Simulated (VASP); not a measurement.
# Si (a cell with a defect) in VASP: further runs

The runs below take Si (a cell with a defect) through single point, with PBE.

Everything below comes from runs of VASP 6.6.1. Logs are shortened: lines on timing, memory, paths and dates and some standing lists are left out, and cuts for length are marked.

## Step 1: The cell of the first run

The cell holds a defect, 63 atoms: a = 10.860 Å, b = 10.860 Å, c = 10.860 Å, α = 90.00°, β = 90.00°, γ = 90.00°.

## Step 2: Single point, PBE, collinear spin

INCAR reads:

```
SYSTEM = Si
ALGO = Normal
EDIFF = 1E-6
ENCUT = 520
GGA = PE
ISIF = 2
ISMEAR = 0
ISPIN = 2
LASPH = .TRUE.
LCHARG = .FALSE.
LORBIT = 11
LREAL = Auto
LWAVE = .FALSE.
MAGMOM = 0 0 0 0 0 0 0 0 0 0 0 0 0 0 0 0 0 0 0 0 0 0 0 0 0 0 0 0 0 0 0 0 0 0 0 0 0.13 0 0 0 0 0 0 0 0 0 0 0 0 0 0 0 0 0 0 0 0 0 0 0 0 0 0
NBANDS = 167
NELECT = 251.0
NELM = 150
PREC = Accurate
SIGMA = 0.05
```

KPOINTS reads:

```
k-points
0
G
  1 1 1
  0 0 0
```

POSCAR reads:

```
Si
1.0
   10.8600000000      0.0000000000      0.0000000000
    0.0000000000     10.8600000000      0.0000000000
    0.0000000000      0.0000000000     10.8600000000
Si
63
Direct
    0.4990255985      0.0009635359      0.0006839779
    0.6253306630      0.1247042357      0.1251869245
    0.7499018416      0.2499151934     -0.0003954880
    0.8753855433      0.3744306630      0.1251911602
    0.7502511050     -0.0000884899      0.2505545120
    0.8762691529      0.1236738490      0.3749976059
   -0.0001619705     -0.0000844383     -0.0001936464
    0.1237556169      0.1225500921      0.1274029466
    0.2507334254      0.2486479742      0.0005465009
    0.3750539595      0.3742516575      0.1249503683
    0.5001974217      0.4997248619     -0.0001815838
    0.6255365562      0.6250046961      0.1248723757
    0.7512283610      0.7490458564      0.0004279006
    0.8774510129      0.8762092081      0.1277255064
    0.2475758748     -0.0047453959      0.2516510129
    0.3720602210      0.1222369245      0.3758335175
    0.4993567219      0.2485503683      0.2492198895
    0.6244204420      0.3756812155      0.3753452118
    0.7513376611      0.5006133517      0.2489001842
    0.8775139963      0.6278767035      0.3761917127
    0.4999523020     -0.0001498158      0.4996311234
    0.6247686004      0.1251282689      0.6248157459
    0.7502611418      0.2495246777      0.5002061694
    0.8748180479      0.3748582873      0.6248389503
    0.7500313076      0.0005309392      0.7495128913
    0.8747131676      0.1250149171      0.8748812155
   -0.0009407919      0.5008235727      0.0009012891
    0.1268648250      0.6266616022      0.1266578269
    0.2500894107      0.7498213628     -0.0011134438
    0.3734703499      0.8732924494      0.1261835175
    0.0001664825      0.2495343462      0.2506110497
    0.1247260589      0.3749489871      0.3749904236
    0.2500988950      0.4988762431      0.2497689687
    0.3733419890      0.6264470534      0.3730775322
    0.5007957643      0.7498403315      0.2496886740
    0.6249248619      0.8751282689      0.3748391344
    0.0021483425     -0.0025999079      0.4977216390
    0.1247787293      0.1236891344      0.6237931860
    0.2489933702      0.2493093002      0.4995825967
    0.3744664825      0.3742429098      0.6244521179
    0.4989395028      0.5006588398      0.5009300184
    0.6253817680      0.6252569982      0.6244592081
    0.7502553407      0.7508689687      0.4996618785
    0.8759699816      0.8750855433      0.6240414365
    0.2491464088     -0.0003054328      0.7495524862
    0.3745290055      0.1247019337      0.8744728361
    0.5001619705      0.2499820442      0.7499755064
    0.6249424494      0.3751834254      0.8749893186
    0.7500453039      0.4996648250      0.7497977901
    0.8753824125      0.6251609576      0.8745044199
    0.0044084715      0.7522517495      0.2521240331
   -0.0001206262      0.4998601289      0.4997497238
    0.1236918969      0.6275590239      0.6224242173
    0.2476274401      0.7519034070      0.4954520258
    0.3722669429      0.8760951197      0.6222798343
   -0.0005936464      0.2495950276      0.7496176796
    0.1245852670      0.3756758748      0.8755363720
    0.2509345304      0.5004501842      0.7485302026
    0.3750410681      0.6249515654      0.8742922652
    0.4993530387      0.7490751381      0.7485343462
    0.6242927256      0.8756313996      0.8754059853
    0.0001553407      0.7506345304      0.7496436464
    0.1247288214      0.8750350829      0.8749848987
```

Potentials or basis: VASP PAW PBE potentials, release 64 (Si).

The run is started by

```console
> cat potpaw_PBE.64/Si/POTCAR > POTCAR
> mpirun -np 1 vasp_gam > vasp.out
```

OUTCAR:

```text
SYSTEM = Si
   EDIFF = 1E-6
   ENCUT = 520
   GGA = PE
   ISIF = 2
   ISMEAR = 0
   ISPIN = 2
   LASPH = .TRUE.
   LORBIT = 11
   LREAL = Auto
   NELECT = 251.0
   NELM = 150
   PREC = Accurate

 ion  position               nearest neighbor table
   1  0.499  0.001  0.001-  46 2.35   2 2.35  61 2.36  30 2.37
   2  0.625  0.125  0.125-  17 2.34   1 2.35   5 2.35   3 2.35
   3  0.750  0.250  1.000-  26 2.35  48 2.35   2 2.35   4 2.35
   4  0.875  0.374  0.125-  19 2.34  27 2.35  31 2.35   3 2.35
   5  0.750  1.000  0.251-  14 2.34   6 2.35  36 2.35   2 2.35
   6  0.876  0.124  0.375-  31 2.35   5 2.35  37 2.35  23 2.36
   7  1.000  1.000  1.000-  14 2.35   8 2.35  63 2.35  26 2.35
   8  0.124  0.123  0.127-  31 2.34   7 2.35  15 2.35   9 2.38
   9  0.251  0.249  0.001-  46 2.34  10 2.35  57 2.37   8 2.38
  10  0.375  0.374  0.125-  17 2.35   9 2.35  33 2.35  11 2.36
  11  0.500  0.500  1.000-  48 2.35  12 2.36  10 2.36  59 2.36
  12  0.626  0.625  0.125-  13 2.35  19 2.35  35 2.35  11 2.36
  13  0.751  0.749  0.000-  50 2.34  12 2.35  61 2.37  14 2.39
  14  0.877  0.876  0.128-   5 2.34   7 2.35  51 2.35  13 2.39
  15  0.248  0.995  0.252-  30 2.34   8 2.35  16 2.36
  16  0.372  0.122  0.376-  39 2.34  21 2.35  15 2.36  17 2.38
  17  0.499  0.249  0.249-   2 2.34  10 2.35  18 2.37  16 2.38
[... 32 lines left out ...]
  50  0.875  0.625  0.875-  13 2.34  27 2.35  62 2.35  49 2.35
  51  0.004  0.752  0.252-  28 2.34  14 2.35  20 2.35
  52  1.000  0.500  0.500-  20 2.35  53 2.35  32 2.35  24 2.35
  53  0.124  0.628  0.622-  62 2.34  52 2.35  54 2.35  58 2.39
  54  0.248  0.752  0.495-  34 2.34  53 2.35  55 2.36
  55  0.372  0.876  0.622-  45 2.35  21 2.35  54 2.36  60 2.38
  56  0.999  0.250  0.750-  26 2.35  24 2.35  38 2.36  57 2.36
  57  0.125  0.376  0.876-  27 2.36  56 2.36  58 2.37   9 2.37
  58  0.251  0.500  0.749-  40 2.34  59 2.35  57 2.37  53 2.39
  59  0.375  0.625  0.874-  60 2.35  58 2.35  29 2.35  11 2.36
  60  0.499  0.749  0.749-  42 2.34  59 2.35  61 2.37  55 2.38
  61  0.624  0.876  0.875-   1 2.36  25 2.36  60 2.37  13 2.37
  62  0.000  0.751  0.750-  53 2.34  44 2.35  63 2.35  50 2.35
  63  0.125  0.875  0.875-  62 2.35  29 2.35  45 2.35   7 2.35

  LATTYP: Found a simple cubic cell.
 ALAT       =    10.8600000000

  Lattice vectors:

 A1 = (  10.8600000000,   0.0000000000,   0.0000000000)
 A2 = (   0.0000000000,  10.8600000000,   0.0000000000)
 A3 = (   0.0000000000,   0.0000000000,  10.8600000000)

Analysis of symmetry for initial positions (statically):
=====================================================================
 Subroutine PRICEL returns:
 Original cell was already a primitive cell.

[... 276 lines left out ...]
  ext. energy  EPLUGINS =         0.00000000
  ---------------------------------------------------
  free energy    TOTEN  =      -338.24780578 eV

  energy without entropy =     -338.22310516  energy(sigma->0) =     -338.23545547

 E-fermi :   6.2216     XC(G=0):  -9.3169

 val. band max:        6.1959437721   @ k =   0.0000   0.0000   0.0000
 cond. band min:       6.2594980414   @ k =   0.0000   0.0000   0.0000
 fundamental gap:      0.0635542693
 Fermi energy:         6.2216421437

 spin component 1

 k-point     1 :       0.0000    0.0000    0.0000
  band No.  band energies     occupation
      1      -6.2086      1.00000
      2      -5.1589      1.00000
      3      -5.1584      1.00000
      4      -5.1539      1.00000
      5      -5.1520      1.00000
      6      -5.1519      1.00000
[... 129 lines left out ...]
    136       6.8735      0.00000
    137       6.9103      0.00000
 Fermi energy:         6.2216421437

 spin component 2

 k-point     1 :       0.0000    0.0000    0.0000
  band No.  band energies     occupation
      1      -6.1982      1.00000
      2      -5.1517      1.00000
      3      -5.1509      1.00000
      4      -5.1428      1.00000
      5      -5.1425      1.00000
      6      -5.1366      1.00000
[... 129 lines left out ...]
    136       6.8829      0.00000
    137       6.9279      0.00000
 [bands above 137 left out]

------------------------ aborting loop because EDIFF is reached ----------------------------------------

  FORCE on cell =-STRESS in cart. coord.  units (eV):
  Direction    XX          YY          ZZ          XY          YZ          ZX
  --------------------------------------------------------------------------------------
  -------------------------------------------------------------------------------------
  Total        6.9464220      6.8124280      7.0007657     -1.7465975      1.4944911     -2.0377791
  in kB        8.6892496      8.5216371      8.7572279     -2.1848114      1.8694525     -2.5490491
  external PRESSURE =       8.6560382 kB  Pullay stress =       0.0000000 kB

 VOLUME and BASIS-vectors are now :
 -----------------------------------------------------------------------------
  energy-cutoff  :      520.00
  volume of cell :     1280.82
      direct lattice vectors                 reciprocal lattice vectors
    10.860000000  0.000000000  0.000000000     0.092081031  0.000000000  0.000000000
     0.000000000 10.860000000  0.000000000     0.000000000  0.092081031  0.000000000
     0.000000000  0.000000000 10.860000000     0.000000000  0.000000000  0.092081031

 POSITION                                       TOTAL-FORCE (eV/Angst)
 -----------------------------------------------------------------------------------
      5.41942      0.01046      0.00743         0.000103      0.002401      0.004260
      6.79109      1.35429      1.35953        -0.019331      0.003074     -0.002656
      8.14393      2.71408     10.85571         0.002857      0.001263      0.001709
      9.50669      4.06632      1.35958        -0.010335      0.016650      0.003306
      8.14773     10.85904      2.72102        -0.001761     -0.010945      0.010959
      9.51628      1.34310      4.07247        -0.012846      0.009547      0.001230
[... 55 lines left out ...]
      0.00169      8.15189      8.14113         0.001828      0.002052      0.002713
      1.35456      9.50288      9.50234         0.009226      0.004366     -0.002039
 -----------------------------------------------------------------------------------
    total drift:                                0.006511     -0.018257     -0.014304

  FREE ENERGIE OF THE ION-ELECTRON SYSTEM (eV)
  ---------------------------------------------------
  free  energy   TOTEN  =      -338.2478057762 eV

  energy  without entropy=     -338.2231051609  energy(sigma->0) =     -338.23545547

 total charge

# of ion       s       p       d       tot
------------------------------------------
    1        0.744   0.942   0.000   1.686
    2        0.738   0.957   0.000   1.695
    3        0.739   0.953   0.000   1.693
    4        0.738   0.957   0.000   1.695
    5        0.738   0.960   0.000   1.698
    6        0.740   0.947   0.000   1.687
[... 55 lines left out ...]
   62        0.738   0.960   0.000   1.698
   63        0.737   0.962   0.000   1.698
--------------------------------------------------
tot         46.824  59.467   0.000 106.291

 magnetization (x)

# of ion       s       p       d       tot
------------------------------------------
    1        0.001   0.005   0.000   0.006
    2       -0.000   0.000   0.000   0.000
    3       -0.000   0.000   0.000   0.000
    4       -0.000   0.000   0.000   0.000
    5        0.000   0.000   0.000   0.000
    6        0.000   0.006   0.000   0.006
[... 55 lines left out ...]
   62        0.000   0.000   0.000   0.000
   63       -0.000  -0.001   0.000  -0.001
--------------------------------------------------
tot          0.072   0.300   0.000   0.372
```

Wall time 24 min (1 thread of AMD EPYC (Zen 3), shared host); peak memory 1.4 GiB.

Results:

```yaml
Free_energy: -338.2478 eV
Largest_force: 0.025 eV/Å
Net_moment: 1.00 μB per cell
Site_moments: Si +0.01, +0.00, +0.04, -0.00, +0.14, +0.03 (each value once) μB
Valence_electrons_inside_the_program's_atomic_spheres: Si 1.69, 1.70, 1.68, 1.63, 1.65 (each value once)
```

Forces on the atoms (eV/Å):
```
Si   0.000  0.002  0.004
Si  -0.019  0.003 -0.003
Si   0.003  0.001  0.002
Si  -0.010  0.017  0.003
Si  -0.002 -0.011  0.011
Si  -0.013  0.010  0.001
Si   0.004 -0.002 -0.014
Si  -0.007 -0.003  0.000
Si   0.011  0.003 -0.006
Si   0.000 -0.010 -0.005
Si  -0.009  0.000 -0.010
Si   0.010  0.000  0.000
Si   0.005 -0.002  0.000
Si  -0.007  0.001 -0.016
Si  -0.003 -0.010  0.018
Si   0.000  0.006  0.002
Si  -0.003  0.002 -0.011
Si  -0.001  0.002  0.005
Si   0.005  0.004  0.003
Si  -0.007 -0.005 -0.010
Si   0.002  0.000  0.000
Si   0.013 -0.001  0.007
Si   0.004 -0.007  0.006
Si   0.004 -0.012  0.009
Si   0.009  0.004 -0.008
Si   0.004  0.005 -0.015
Si  -0.003  0.008  0.006
Si  -0.002  0.001 -0.006
Si   0.000 -0.004 -0.006
Si   0.001 -0.007  0.005
Si   0.010  0.002  0.009
Si   0.010 -0.001  0.000
Si   0.000 -0.006  0.002
Si   0.001  0.008  0.003
Si   0.008  0.002  0.003
Si  -0.002 -0.004  0.002
Si   0.011 -0.021 -0.006
Si  -0.009  0.005  0.005
Si   0.003  0.014 -0.011
Si   0.001  0.014  0.000
Si   0.002  0.012 -0.002
Si  -0.014  0.003  0.003
Si  -0.011 -0.004  0.004
Si  -0.006  0.005 -0.006
Si   0.003 -0.009  0.007
Si   0.001 -0.005  0.008
Si   0.005 -0.007 -0.011
Si  -0.011  0.000  0.003
Si  -0.001  0.002 -0.008
Si  -0.007  0.008  0.015
Si   0.014  0.002  0.012
Si   0.006 -0.014  0.006
Si  -0.001 -0.002  0.004
Si   0.002  0.009 -0.007
Si  -0.009  0.003  0.004
Si  -0.001  0.000 -0.003
Si  -0.010 -0.002 -0.004
Si  -0.002  0.007 -0.001
Si   0.000 -0.011 -0.011
Si   0.002 -0.011 -0.001
Si   0.003  0.000  0.009
Si   0.002  0.002  0.003
Si   0.009  0.004 -0.002
```

Caveat: the k points lie up to 0.58 Å⁻¹ apart; the cell carries a net charge on a neutralising background, which shifts energy and pressure; the cell is charged against a uniform background, so pressure and absolute levels hang on convention.

[end of part 1 of 2]
